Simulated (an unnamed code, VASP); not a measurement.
**Two plane-wave programs on KBr**

```
K Br
1.0
     0.00000    3.38362    3.38362
     3.38362    0.00000    3.38362
     3.38362    3.38362    0.00000
K Br
1 1
Cartesian
  0.0000 0.0000 0.0000
  3.3836 3.3836 3.3836
```

Alike in both runs: task single point; functional PBE; k mesh 6 × 6 × 6; occupations gaussian, width 0.1 eV; no spin polarisation.

|  | VASP | unnamed code |
| --- | --- | --- |
| version | VASP 6.6.1 | unnamed code |
| potentials or method | VASP PAW PBE potentials, release 64 (K_sv, Br), cutoff 500 eV | scalar-relativistic, plane waves, PAW |
| valence electrons in the cell | 16 | 16 |

```csv
,VASP,unnamed code,unnamed code less VASP
gap on the k mesh at the Fermi level (eV),4.24,4.24,+0.001
least direct gap on the mesh (eV),4.24,4.24,+0.001
pressure (GPa),-0.3,-0.3,-0.02
```
